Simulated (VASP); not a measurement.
# Mg (I4/mmm) in VASP: a series of runs

Mg is run at these levels: PBEsol; tasks: single point.

Everything below comes from runs of VASP 6.6.1. Logs are shortened: lines on timing, memory, paths and dates and some standing lists are left out, and cuts for length are marked.

**1. The cell of the first run**

The structure is tetragonal, space group I4/mmm (No. 139). Conventional cell: a = 3.814 Å, b = 3.814 Å, c = 3.804 Å, α = 90.00°, β = 90.00°, γ = 90.00°. Within 4.3 Å of Mg (site symmetry 4/mmm) lie 14 Mg at 3.30 to 3.81 Å.

This isn't the form of Mg at room conditions, which is hcp.

**2. Single point, PBEsol**

Contents of INCAR:

```
SYSTEM = Mg
ALGO = Normal
EDIFF = 1E-6
ENCUT = 520
GGA = PS
ISIF = 2
ISMEAR = 0
LASPH = .TRUE.
LCHARG = .TRUE.
LELF = .TRUE.
LREAL = .FALSE.
LVHAR = .TRUE.
LWAVE = .FALSE.
NBANDS = 7
NELM = 60
PREC = Accurate
SIGMA = 0.15
```

Contents of KPOINTS:

```
k-points
0
G
  18 18 18
  0 0 0
```

Contents of POSCAR:

```
Mg
1.0
   -1.9070000000      1.9070000000      1.9018000000
    1.9070000000     -1.9070000000      1.9018000000
    1.9070000000      1.9070000000     -1.9018000000
Mg
1
Direct
    0.0000000000      0.0000000000      0.0000000000
```

Potentials or basis: VASP PAW PBE potentials, release 64 (Mg).

Run with:

```
$ cat potpaw_PBE.64/Mg/POTCAR > POTCAR
$ mpirun -np 1 vasp_std > vasp.out
```

OUTCAR:

```text
SYSTEM = Mg
   EDIFF = 1E-6
   ENCUT = 520
   GGA = PS
   ISIF = 2
   ISMEAR = 0
   LASPH = .TRUE.
   LREAL = .FALSE.
   NELM = 60
   PREC = Accurate

 ion  position               nearest neighbor table
   1  0.000  0.000  0.000-

  LATTYP: Found a body centered tetragonal cell.
 ALAT       =     3.8140000000
 C/A-ratio  =     0.9972732040

  Lattice vectors:

 A1 = (  -1.9070000000,   1.9070000000,   1.9018000000)
 A2 = (   1.9070000000,  -1.9070000000,   1.9018000000)
 A3 = (   1.9070000000,   1.9070000000,  -1.9018000000)

Analysis of symmetry for initial positions (statically):
=====================================================================
 Subroutine PRICEL returns:
 Original cell was already a primitive cell.

 Routine SETGRP: Setting up the symmetry group for a
 body centered tetragonal supercell.

 Subroutine GETGRP returns: Found 16 space group operations
 (whereof 16 operations were pure point group operations)
 out of a pool of 16 trial point group operations.

The static configuration has the point symmetry D_4h.

Analysis of symmetry for dynamics (positions and initial velocities):
=====================================================================
 Subroutine PRICEL returns:
 Original cell was already a primitive cell.

 Routine SETGRP: Setting up the symmetry group for a
 body centered tetragonal supercell.

 Subroutine GETGRP returns: Found 16 space group operations
 (whereof 16 operations were pure point group operations)
 out of a pool of 16 trial point group operations.

The dynamic configuration has the point symmetry D_4h.

 Subroutine INISYM returns: Found 16 space group operations
 (whereof 16 operations are pure point group operations),
 and found     1 'primitive' translations

----------------------------------------------------------------------------------------

                                     Primitive cell

  volume of cell :      27.6647

  direct lattice vectors                    reciprocal lattice vectors
    -1.907000000  1.907000000  1.901800000     0.000000000  0.262191924  0.262908823
     1.907000000 -1.907000000  1.901800000     0.262191924  0.000000000  0.262908823
     1.907000000  1.907000000 -1.901800000     0.262191924  0.262191924  0.000000000

  length of vectors
     3.300021400  3.300021400  3.300021400     0.371302646  0.371302646  0.370795376

  position of ions in fractional coordinates (direct lattice)
     0.000000000  0.000000000  0.000000000

  ion indices of the primitive-cell ions
   primitive index   ion index
                 1           1

----------------------------------------------------------------------------------------

 KPOINTS: k-points

Automatic generation of k-mesh.
 Grid dimensions read from file:
 generate k-points for:   18   18   18

 Generating k-lattice:

  Cartesian coordinates                     Fractional coordinates (reciprocal lattice)
     0.000000000  0.014566218  0.014606046     0.055555556  0.000000000  0.000000000
     0.014566218  0.000000000  0.014606046     0.000000000  0.055555556  0.000000000
     0.014566218  0.014566218  0.000000000     0.000000000  0.000000000  0.055555556

  Length of vectors
     0.020627925  0.020627925  0.020599743

  Shift w.r.t. Gamma in fractional coordinates (k-lattice)
     0.000000000  0.000000000  0.000000000

 Subroutine IBZKPT returns following result:
 ===========================================

 Found    480 irreducible k-points:

 Following reciprocal coordinates:
            Coordinates               Weight
  0.000000  0.000000  0.000000      1.000000
  0.055556 -0.000000  0.000000      8.000000
  0.111111 -0.000000  0.000000      8.000000
  0.166667 -0.000000  0.000000      8.000000
  0.222222 -0.000000  0.000000      8.000000
  0.277778 -0.000000  0.000000      8.000000
[... 16 lines left out ...]
 -0.277778  0.055556 -0.000000     16.000000
 -0.222222  0.055556 -0.000000     16.000000
 [... further k-points ...]
   k-points           NKPTS =    480   k-points in BZ     NKDIM =    480   number of bands    NBANDS=      7
   number of dos      NEDOS =    301   number of ions     NIONS =      1
   total plane-waves  NPLWV =  21952
   dimension x,y,z NGX =    28 NGY =   28 NGZ =   28
   dimension x,y,z NGXF=    56 NGYF=   56 NGZF=   56
   ions per type =               1
   NGX,Y,Z   is equivalent  to a cutoff of  14.11, 14.11, 14.11 a.u.
   NGXF,Y,Z  is equivalent  to a cutoff of  28.21, 28.21, 28.21 a.u.
 SYSTEM =  Mg
   PREC   = accura    normal or accurate (medium, high low for compatibility)
   ISTART =      0    job   : 0-new  1-cont  2-samecut
   ICHARG =      2    charge: 1-file 2-atom 10-const
   ISPIN  =      1    spin polarized calculation?
   LNONCOLLINEAR =      F non collinear calculations
   LSORBIT =      F    spin-orbit coupling
   LASPH  =      T    aspherical Exc in radial PAW
   ENCUT  =  520.0 eV  38.22 Ry    6.18 a.u.   6.14  6.14  6.14*2*pi/ulx,y,z
   NELM   =     60;   NELMIN=  2; NELMDL= -5     # of ELM steps
   EDIFF  = 0.1E-05   stopping-criterion for ELM
   LREAL  =      F    real-space projection
   EDIFFG = 0.1E-04   stopping-criterion for IOM
   NSW    =      0    number of steps for IOM
   IBRION =     -1    ionic relax: 0-MD 1-quasi-New 2-CG
   NFREE  =      0    steps in history (QN), initial steepest desc. (CG)
   ISIF   =      2    stress and relaxation
   ISYM   =      2    0-nonsym 1-usesym 2-fastsym
   POTIM  = 0.5000    time-step for ionic-motion
   TEBEG  =    0.0;   TEEND  =   0.0 temperature during run
   PSTRESS=    0.0 pullay stress
   NELECT =       2.0000    total number of electrons
   NUPDOWN=      -1.0000    fix difference up-down
   EMIN   =  10.00;   EMAX   =-10.00  energy-range for DOS
   EFERMI =   0.00;   METHOD = LEGACY
   ISMEAR =     0;   SIGMA  =   0.15  broadening in eV -4-tet -1-fermi 0-gaus
   EFERMI_NEDOS =   21; number of points for ismear=-14 and -15
   IALGO  =     38    algorithm
   IMIX   =      4    mixing-type and parameters
     AMIX     =   0.40;   BMIX     =  1.00
     AMIX_MAG =   1.60;   BMIX_MAG =  1.00
  volume/ion in A,a.u.               =      27.66       186.69
  Fermi-wavevector in a.u.,A,eV,Ry     =   0.681987  1.288769  6.328155  0.465106
  Thomas-Fermi vector in A             =   1.760929
   LORBIT       =      0    0 simple, 1 ext, 2 COOP (PROOUT), +10 PAW based schemes
   GGA     = PS    functional components
   LHFCALC =     F    Hartree Fock is set to
   AEXX    =    0.0000 exact exchange contribution
   IVDW    =     0    specifies the selected vdW correction
   LEPSILON=     F    determine dielectric tensor
   LRPA    =     F    only Hartree local field effects (RPA)
 non-spin polarized calculation
 Gauss-broadening in eV      SIGMA  =   0.15
  energy-cutoff  :      520.00
  volume of cell :       27.66
 maximum number of plane-waves:       767
 NGX is ok and might be reduce to    28

 number of electron       2.0000000 magnetization

 Free energy of the ion-electron system (eV)
  ---------------------------------------------------
  ext. energy  EPLUGINS =         0.00000000
  ---------------------------------------------------
  free energy    TOTEN  =        -1.59974133 eV

  energy without entropy =       -1.59466751  energy(sigma->0) =       -1.59720442

 E-fermi :   1.7249     XC(G=0):  -7.9721

 val. band max:        1.6995118118   @ k =  -0.3889   0.4444   0.3333
 cond. band min:       1.7316231250   @ k =  -0.3889  -0.3889   0.3333
 fundamental gap:      0.0321113132
 Fermi energy:         1.7248719952

 k-point     1 :       0.0000    0.0000    0.0000
  band No.  band energies     occupation
      1      -4.4651      2.00000
      2      13.4844      0.00000
      3      13.5319      0.00000
      4      13.5319      0.00000
      5      14.4928      0.00000
      6      14.4928      0.00000
      7      14.5149      0.00000

 k-point     2 :       0.0556   -0.0000    0.0000
  band No.  band energies     occupation
      1      -4.4010      2.00000
      2      12.5858      0.00000
      3      12.9694      0.00000
      4      13.1805      0.00000
      5      14.1110      0.00000
      6      14.7267      0.00000
      7      14.8486      0.00000

 k-point     3 :       0.1111   -0.0000    0.0000
  band No.  band energies     occupation
      1      -4.2087      2.00000
      2      10.9382      0.00000
      3      12.2261      0.00000
      4      12.5100      0.00000
      5      13.4087      0.00000
      6      14.1068      0.00000
      7      15.2749      0.00000

 k-point     4 :       0.1667   -0.0000    0.0000
  band No.  band energies     occupation
      1      -3.8890      2.00000
      2       9.2160      0.00000
      3      11.5553      0.00000
      4      11.8084      0.00000
      5      12.7206      0.00000
      6      13.5570      0.00000
      7      15.7246      0.00000

 k-point     5 :       0.2222   -0.0000    0.0000
  band No.  band energies     occupation
      1      -3.4428      2.00000
      2       7.5442      0.00000
      3      10.9828      0.00000
      4      11.1743      0.00000
      5      12.1163      0.00000
      6      13.0487      0.00000
      7      16.1630      0.00000

 k-point     6 :       0.2778   -0.0000    0.0000
  band No.  band energies     occupation
      1      -2.8716      2.00000
      2       5.9567      0.00000
      3      10.5138      0.00000
      4      10.6399      0.00000
      5      11.6142      0.00000
      6      12.5989      0.00000
      7      16.6298      0.00000

 k-point     7 :       0.3333   -0.0000    0.0000
  band No.  band energies     occupation
      1      -2.1771      2.00000
      2       4.4667      0.00000
      3      10.1491      0.00000
      4      10.2179      0.00000
      5      11.2208      0.00000
      6      12.2283      0.00000
      7      17.1927      0.00000
[... 121 lines left out ...]
 k-point    20 :      -0.4444    0.0556   -0.0000
  band No.  band energies     occupation
      1      -0.8646      2.00000
      2       2.4765      0.00000
      3       8.7582      0.00000
      4       9.8204      0.00000
      5      11.3011      0.00000
      6      12.5612      0.00000
      7      17.5999      0.00000

 k-point    21 :      -0.3889    0.0556   -0.0000
  band No.  band energies     occupation
      1      -1.7385      2.00000
      2       3.8068      0.00000
      3       8.9870      0.00000
      4      10.0452      0.00000
      5      11.5298      0.00000
      6      12.7732      0.00000
      7      16.8520      0.00000

 k-point    22 :      -0.3333    0.0556   -0.0000
  band No.  band energies     occupation
      1      -2.4933      2.00000
      2       5.2443      0.00000
      3       9.3298      0.00000
      4      10.3801      0.00000
      5      11.8708      0.00000
      6      13.0774      0.00000
      7      16.1949      0.00000

 k-point    23 :      -0.2778    0.0556   -0.0000
  band No.  band energies     occupation
      1      -3.1260      2.00000
      2       6.7824      0.00000
      3       9.7845      0.00000
      4      10.8233      0.00000
      5      12.3196      0.00000
      6      13.4523      0.00000
      7      15.6559      0.00000

 k-point    24 :      -0.2222    0.0556   -0.0000
  band No.  band energies     occupation
      1      -3.6345      2.00000
      2       8.4111      0.00000
      3      10.3474      0.00000
      4      11.3705      0.00000
      5      12.8664      0.00000
      6      13.8472      0.00000
      7      15.2721      0.00000

 [... further k-points ...]

------------------------ aborting loop because EDIFF is reached ----------------------------------------

  FORCE on cell =-STRESS in cart. coord.  units (eV):
  Direction    XX          YY          ZZ          XY          YZ          ZX
  --------------------------------------------------------------------------------------
  -------------------------------------------------------------------------------------
  Total       -0.8689721     -0.8689721     -0.8718078      0.0000000     -0.0000000      0.0000000
  in kB      -50.3257458    -50.3257458    -50.4899695      0.0000000     -0.0000000      0.0000000
  external PRESSURE =     -50.3804870 kB  Pullay stress =       0.0000000 kB

 VOLUME and BASIS-vectors are now :
 -----------------------------------------------------------------------------
  energy-cutoff  :      520.00
  volume of cell :       27.66
      direct lattice vectors                 reciprocal lattice vectors
    -1.907000000  1.907000000  1.901800000     0.000000000  0.262191924  0.262908823
     1.907000000 -1.907000000  1.901800000     0.262191924  0.000000000  0.262908823
     1.907000000  1.907000000 -1.901800000     0.262191924  0.262191924  0.000000000

 POSITION                                       TOTAL-FORCE (eV/Angst)
 -----------------------------------------------------------------------------------
      0.00000      0.00000      0.00000        -0.000000     -0.000000     -0.000000
 -----------------------------------------------------------------------------------
    total drift:                                0.000000     -0.000000     -0.000000

  FREE ENERGIE OF THE ION-ELECTRON SYSTEM (eV)
  ---------------------------------------------------
  free  energy   TOTEN  =        -1.5997413262 eV

  energy  without entropy=       -1.5946675069  energy(sigma->0) =       -1.59720442
```

Run time: 63 s. Hardware: 1 thread of Intel Xeon 8481C, shared host; peak memory 0.23 GiB.

Results:

```yaml
Free_energy: -1.5997 eV
Pressure: -5.0 GPa
Band_gap_on_the_k_mesh: zero (bands 1 and 2 overlap by 4.29 eV)
```

Caveat: the cell stands under tension; the PAW data sets were made with another functional, which shifts forces and pressure a little.

**3. Single point, PBEsol**

This run uses another cell than the first one, of 26.68 Å³/atom.

Contents of INCAR:

```
SYSTEM = Mg
PREC = Accurate ; ENCUT = 520
EDIFF = 1E-7 ; ISMEAR = 0
SIGMA = 0.15 ; LREAL = .False.
LASPH = .True. ; NELM = 60
ALGO = Normal ; ISIF = 2
LWAVE = .False. ; LCHARG = .True.
GGA = PS ; LELF = .True.
LVHAR = .True. ; NBANDS = 7
```

Contents of KPOINTS:

```
regular mesh
0
Gamma
  18 18 18
  0 0 0
```

Contents of POSCAR:

```
Mg
1.0
   -1.9070000000      1.9070000000      1.8339000000
    1.9070000000     -1.9070000000      1.8339000000
    1.9070000000      1.9070000000     -1.8339000000
Mg
1
Direct
    0.0000000000      0.0000000000      0.0000000000
```

Potentials or basis: VASP PAW PBE potentials, release 64 (Mg).

Run with:

```
$ cat potpaw_PBE.64/Mg/POTCAR > POTCAR
$ mpirun -np 1 vasp_std > vasp.out
```

Run time: 31 s. Hardware: 1 thread of Intel Xeon 8481C, shared host; peak memory 0.21 GiB.

The run converged. Its results:

| Property | Result |
| --- | --- |
| Free energy | -1.6294 eV |
| Pressure | -4.5 GPa |
| Band gap on the k mesh | zero (bands 1 and 2 overlap by 4.29 eV) |

Levels at points of the mesh, in eV from the Fermi level:
```csv
k point,band 1,band 2,band 3,band 4,band 5,band 6
"(0.00, 0.00, 0.00)",-6.32,11.57,12.28,12.28,13.02,13.02
"(0.50, 0.00, 0.00)",-1.22,-0.86,7.89,8.05,9.01,10.18
"(0.50, 0.50, 0.00)",-1.37,-1.12,8.51,8.62,9.70,10.53
"(0.50, 0.50, 0.50)",3.17,3.17,3.78,3.99,4.03,6.13
```

Caveat: the cell stands under tension; the PAW data sets were made with another functional, which shifts forces and pressure a little.

[end of part 1 of 2]

The gap in the log of VASP goes by the Fermi energy; the results here count the filled bands.